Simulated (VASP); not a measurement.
# GaAs (F-43m) in VASP: notebook, part 2 of 2

VASP 6.6.1. Earlier steps stand in the parts before.

## Step 4: Relaxation of cell and atoms, LDA

The input, INCAR:

```
SYSTEM = GaAs
PREC = Accurate
ENCUT = 600
EDIFF = 1E-7
ISMEAR = 0
SIGMA = 0.02
LREAL = .FALSE.
LASPH = .TRUE.
NELM = 80
ALGO = Normal
ISIF = 3
LWAVE = .FALSE.
LCHARG = .FALSE.
IBRION = 2
NSW = 100
EDIFFG = -0.005
```

The input, KPOINTS:

```
regular mesh
0
G
  12 12 12
  0 0 0
```

The input, POSCAR:

```
GaAs
1.0
    0.0000000000      2.8016907859      2.8016907859
    2.8016907859      0.0000000000      2.8016907859
    2.8016907859      2.8016907859      0.0000000000
Ga As
1 1
Direct
    0.0000000000      0.0000000000      0.0000000000
    0.7500000000      0.7500000000      0.7500000000
```

Potentials or basis: VASP PAW LDA potentials, release 64 (Ga_d, As).

Run with:

```sh
$ cat potpaw_LDA.64/Ga_d/POTCAR potpaw_LDA.64/As/POTCAR > POTCAR
$ mpirun -np 1 vasp_std > vasp.out
```

OUTCAR:

```text
SYSTEM = GaAs
   PREC = Accurate
   ENCUT = 600
   EDIFF = 1E-7
   ISMEAR = 0
   LREAL = .FALSE.
   LASPH = .TRUE.
   NELM = 80
   ISIF = 3
   IBRION = 2
   NSW = 100
   EDIFFG = -0.005

 ion  position               nearest neighbor table
   1  0.000  0.000  0.000-   2 2.43   2 2.43   2 2.43   2 2.43
   2  0.750  0.750  0.750-   1 2.43   1 2.43   1 2.43   1 2.43

  LATTYP: Found a face centered cubic cell.
 ALAT       =     5.6033815718

  Lattice vectors:

 A1 = (   0.0000000000,   2.8016907859,   2.8016907859)
 A2 = (   2.8016907859,   0.0000000000,   2.8016907859)
 A3 = (   2.8016907859,   2.8016907859,   0.0000000000)

Analysis of symmetry for initial positions (statically):
=====================================================================
 Subroutine PRICEL returns:
 Original cell was already a primitive cell.

 Routine SETGRP: Setting up the symmetry group for a
 face centered cubic supercell.

 Subroutine GETGRP returns: Found 24 space group operations
 (whereof 24 operations were pure point group operations)
 out of a pool of 48 trial point group operations.

The static configuration has the point symmetry T_d .

Analysis of symmetry for dynamics (positions and initial velocities):
=====================================================================
 Subroutine PRICEL returns:
 Original cell was already a primitive cell.

 Routine SETGRP: Setting up the symmetry group for a
 face centered cubic supercell.

 Subroutine GETGRP returns: Found 24 space group operations
 (whereof 24 operations were pure point group operations)
[... 148 lines left out ...]
  ---------------------------------------------------
  free energy    TOTEN  =        -9.64190537 eV

  energy without entropy =       -9.64190537  energy(sigma->0) =       -9.64190537

 E-fermi :   4.1554     XC(G=0): -10.0313

 val. band max:        4.0595372826   @ k =   0.0000   0.0000   0.0000
 cond. band min:       4.5949696564   @ k =   0.0000   0.0000   0.0000
 fundamental gap:      0.5354323738
 Fermi energy:         4.1554254226

 k-point     1 :       0.0000    0.0000    0.0000
  band No.  band energies     occupation
      1     -10.9188      2.00000
      2     -10.9188      2.00000
      3     -10.9188      2.00000
      4     -10.8339      2.00000
      5     -10.8339      2.00000
      6      -8.9002      2.00000
      7       4.0595      2.00000
      8       4.0595      2.00000
      9       4.0595      2.00000
     10       4.5950      0.00000
     11       7.7404      0.00000
     12       7.7404      0.00000
     13       7.7404      0.00000
[... 439 lines left out ...]
--------------------------------------- Ionic step        3  -------------------------------------------

 number of electron      18.0000006 magnetization

 Free energy of the ion-electron system (eV)
  ---------------------------------------------------
  ext. energy  EPLUGINS =         0.00000000
  ---------------------------------------------------
  free energy    TOTEN  =        -9.64207001 eV

  energy without entropy =       -9.64207001  energy(sigma->0) =       -9.64207001

 E-fermi :   4.1067     XC(G=0): -10.0136

 val. band max:        4.0203910236   @ k =   0.0000   0.0000   0.0000
 cond. band min:       4.5254131090   @ k =   0.0000   0.0000   0.0000
 fundamental gap:      0.5050220855
 Fermi energy:         4.1066752402

 k-point     1 :       0.0000    0.0000    0.0000
  band No.  band energies     occupation
      1     -10.9500      2.00000
      2     -10.9500      2.00000
      3     -10.9500      2.00000
      4     -10.8662      2.00000
      5     -10.8662      2.00000
      6      -8.9098      2.00000
      7       4.0204      2.00000
      8       4.0204      2.00000
      9       4.0204      2.00000
     10       4.5254      0.00000
     11       7.7004      0.00000
     12       7.7004      0.00000
     13       7.7004      0.00000
[... 397 lines left out ...]
  FREE ENERGIE OF THE ION-ELECTRON SYSTEM (eV)
  ---------------------------------------------------
  free  energy   TOTEN  =        -9.6420700139 eV

  energy  without entropy=       -9.6420700139  energy(sigma->0) =       -9.64207001

 reached required accuracy - stopping structural energy minimisation
```

Run time: 41 s. Hardware: 1 thread of Intel Xeon Platinum 8488C (Sapphire Rapids), shared host; peak memory 0.2 GiB.

What came out:

```yaml
Free_energy: -9.6421 eV
Relaxed_volume: 22.08 Å³/atom
Relaxed_cell: a = 3.967 Å, b = 3.967 Å, c = 3.967 Å, α = 60.00°, β = 60.00°, γ = 60.00°
Space_group_after_relaxing_to_0.05_Å: F-43m (No. 216)
Energy_gained_by_relaxing: 0.1 meV/atom
Ionic_steps: 3
Pressure_after_relaxing: 0.0 GPa
Band_gap_on_the_k_mesh: 0.51 eV, direct
```

Step by step:
```
step  energy change (eV)  largest force (eV/Å)  pressure (GPa)  volume (Å³)
   1              0.0000                0.0000            0.30        43.98
   2             -0.0001                0.0000           -0.15        44.25
   3             -0.0002                0.0000            0.02        44.16
```

Final structure:
```cif
data_structure
_symmetry_space_group_name_H-M 'P 1'
_symmetry_Int_Tables_number 1
_cell_length_a 3.9675
_cell_length_b 3.9675
_cell_length_c 3.9675
_cell_angle_alpha 60.000
_cell_angle_beta 60.000
_cell_angle_gamma 60.000
_cell_volume 44.16
loop_
_atom_site_label
_atom_site_type_symbol
_atom_site_fract_x
_atom_site_fract_y
_atom_site_fract_z
_atom_site_occupancy
Ga1 Ga 0.00000 0.00000 0.00000 1
As1 As 0.75000 0.75000 0.75000 1
```

A k mesh can miss the band edges. Expect the measured gap to be larger: semilocal functionals such as LDA lack the derivative discontinuity.

## Step 5: Single point, LDA

The input, INCAR:

```
SYSTEM = GaAs
ALGO     = Normal         ! electronic algorithm
EDIFF    = 1E-6           ! SCF threshold, eV
ENCUT    = 520            ! plane-wave cutoff, eV
ISIF     = 2              ! what is computed and relaxed
ISMEAR   = 0              ! smearing method
LASPH    = .TRUE.         ! aspherical terms in the spheres
LCHARG   = .FALSE.        ! write CHGCAR
LREAL    = Auto         
LWAVE    = .FALSE.        ! write WAVECAR
NBANDS   = 86             ! bands
NELM     = 60             ! most SCF steps
PREC     = Accurate       ! precision mode
SIGMA    = 0.02           ! smearing width, eV
```

The input, KPOINTS:

```
k-points
0
G
  3 3 3
  0 0 0
```

The input, POSCAR:

```
GaAs
1.0
    0.0000000000      5.6033815718     -5.6033815718
    5.6033815718      5.6033815718      0.0000000000
    5.6033815718      0.0000000000     -5.6033815718
Ga As
8 8
Direct
    0.5000000000      0.0000000000      0.5000000000
    0.5000000000      0.5000000000      0.5000000000
    0.0000000000      0.0000000000      0.5000000000
    0.0000000000      0.5000000000      0.5000000000
    0.5000000000      0.0000000000      0.0000000000
    0.5000000000      0.5000000000      0.0000000000
    0.0000000000      0.0000000000      0.0000000000
    0.0000000000      0.5000000000      0.0000000000
    0.1250000000      0.1250000000      0.1250000000
    0.1250000000      0.6250000000      0.1250000000
    0.6250000000      0.1250000000      0.1250000000
    0.6250000000      0.6250000000      0.1250000000
    0.1250000000      0.1250000000      0.6250000000
    0.1250000000      0.6250000000      0.6250000000
    0.6250000000      0.1250000000      0.6250000000
    0.6250000000      0.6250000000      0.6250000000
```

Potentials or basis: VASP PAW LDA potentials, release 64 (Ga_d, As).

Run with:

```sh
$ cat potpaw_LDA.64/Ga_d/POTCAR potpaw_LDA.64/As/POTCAR > POTCAR
$ mpirun -np 1 vasp_std > vasp.out
```

OUTCAR:

```text
SYSTEM = GaAs
   EDIFF = 1E-6
   ENCUT = 520
   ISIF = 2
   ISMEAR = 0
   LASPH = .TRUE.
   LREAL = Auto
   NELM = 60
   PREC = Accurate

 ion  position               nearest neighbor table
   1  0.500  0.000  0.500-  11 2.43  13 2.43  15 2.43  16 2.43
   2  0.500  0.500  0.500-  12 2.43  14 2.43  15 2.43  16 2.43
   3  0.000  0.000  0.500-   9 2.43  13 2.43  14 2.43  15 2.43
   4  0.000  0.500  0.500-  10 2.43  13 2.43  14 2.43  16 2.43
   5  0.500  0.000  0.000-   9 2.43  11 2.43  12 2.43  15 2.43
   6  0.500  0.500  0.000-  10 2.43  11 2.43  12 2.43  16 2.43
[... 555 lines left out ...]
  Total        0.5401626      0.5401626      0.5401626      0.0000000      0.0000000      0.0000000
  in kB        2.4595435      2.4595435      2.4595435      0.0000000      0.0000000      0.0000000
  external PRESSURE =       2.4595435 kB  Pullay stress =       0.0000000 kB

 VOLUME and BASIS-vectors are now :
 -----------------------------------------------------------------------------
  energy-cutoff  :      520.00
  volume of cell :      351.87
      direct lattice vectors                 reciprocal lattice vectors
     0.000000000  5.603381572 -5.603381572    -0.089231831  0.089231831 -0.089231831
     5.603381572  5.603381572  0.000000000     0.089231831  0.089231831  0.089231831
     5.603381572  0.000000000 -5.603381572     0.089231831 -0.089231831 -0.089231831

 POSITION                                       TOTAL-FORCE (eV/Angst)
 -----------------------------------------------------------------------------------
      2.80169      2.80169     -5.60338         0.000000      0.000000     -0.000000
      5.60338      5.60338     -5.60338         0.000000      0.000000     -0.000000
      2.80169      0.00000     -2.80169         0.000000      0.000000     -0.000000
      5.60338      2.80169     -2.80169         0.000000      0.000000     -0.000000
      0.00000      2.80169     -2.80169         0.000000      0.000000     -0.000000
      2.80169      5.60338     -2.80169         0.000000      0.000000     -0.000000
[... 8 lines left out ...]
      4.20254      4.20254     -7.00423        -0.000000      0.000000      0.000000
      7.00423      7.00423     -7.00423        -0.000000     -0.000000      0.000000
 -----------------------------------------------------------------------------------
    total drift:                               -0.000004     -0.000003      0.000004

  FREE ENERGIE OF THE ION-ELECTRON SYSTEM (eV)
  ---------------------------------------------------
  free  energy   TOTEN  =       -76.9268335071 eV

  energy  without entropy=      -76.9268335071  energy(sigma->0) =      -76.92683351
```

OSZICAR:

```text
N       E                     dE             d eps       ncg     rms          rms(c)
DAV:   1     0.155970441271E+04    0.15597E+04   -0.61980E+04   778   0.243E+03
DAV:   2     0.288372153935E+03   -0.12713E+04   -0.12226E+04   696   0.716E+02
DAV:   3    -0.472676610250E+02   -0.33564E+03   -0.31511E+03   856   0.226E+02
DAV:   4    -0.768064050034E+02   -0.29539E+02   -0.29033E+02   764   0.641E+01
DAV:   5    -0.788325100909E+02   -0.20261E+01   -0.20136E+01   936   0.176E+01    0.885E+00
DAV:   6    -0.772818583051E+02    0.15507E+01   -0.26665E+00   932   0.128E+01    0.487E+00
DAV:   7    -0.769401844703E+02    0.34167E+00   -0.12929E+00   848   0.341E+00    0.139E+00
DAV:   8    -0.769271920538E+02    0.12992E-01   -0.21237E-01   802   0.340E+00    0.368E-01
DAV:   9    -0.769265861059E+02    0.60595E-03   -0.31997E-02   896   0.147E+00    0.123E-01
DAV:  10    -0.769267396729E+02   -0.15357E-03   -0.51876E-03   822   0.448E-01    0.542E-02
DAV:  11    -0.769268614370E+02   -0.12176E-03   -0.78286E-04   976   0.125E-01    0.331E-02
DAV:  12    -0.769268325295E+02    0.28908E-04   -0.10367E-04   886   0.526E-02    0.120E-02
DAV:  13    -0.769268369923E+02   -0.44628E-05   -0.28295E-05   672   0.165E-02    0.266E-02
DAV:  14    -0.769268334144E+02    0.35779E-05   -0.12400E-05   766   0.161E-02    0.168E-03
DAV:  15    -0.769268335071E+02   -0.92696E-07   -0.96502E-07   440   0.447E-03
   1 F= -.76926834E+02 E0= -.76926834E+02  d E =-.562751E-26
```

stdout:

```text
POSCAR found type information on POSCAR GaAs
 POSCAR found :  2 types and      16 ions
 scaLAPACK will be used
 LDA part: xc-table for (Slater(with rela. corr.)+CA(PZ))
 , standard interpolation
 POSCAR, INCAR and KPOINTS ok, starting setup
 FFT: planning ... GRIDC
 FFT: planning ... GRID_SOFT
 FFT: planning ... GRID
 WAVECAR not read
 entering main loop
```

Wall time 2.6 min (1 thread of Intel Xeon Platinum 8488C (Sapphire Rapids), shared host); peak memory 0.4 GiB.

Results:

* Free energy: -76.9268 eV
* Pressure: 0.2 GPa
* Band gap on the k mesh: 0.53 eV

## Step 6: The runs side by side

| task | cell | k mesh | cutoff (eV) | smearing | gap on the mesh (eV) | pressure (GPa) |
| --- | --- | --- | --- | --- | --- | --- |
| single point | a = 3.962 Å, angles 60.0°, 2 atoms | 12 × 12 × 12 | 520 | gaussian 0.1 eV | 0.54 | 0.3 |
| single point | a = 3.962 Å, angles 60.0°, 2 atoms | 12 × 12 × 12 | 520 | gaussian 0.02 eV | 0.54 | 0.3 |
| relaxation of cell and atoms | relaxed from a = 3.962 Å, angles 60.0°, 2 atoms | 12 × 12 × 12 | 600 | gaussian 0.02 eV | 0.51 | 0.0 |
| single point | a = 7.924 Å, angles 60.0°, 16 atoms | 3 × 3 × 3 | 520 | gaussian 0.02 eV | 0.53 | 0.2 |

Alike in all rows: level LDA; potentials or basis VASP PAW LDA potentials, release 64 (Ga_d, As); no spin polarisation.

Absolute energies hang on the potentials; compare differences alone.
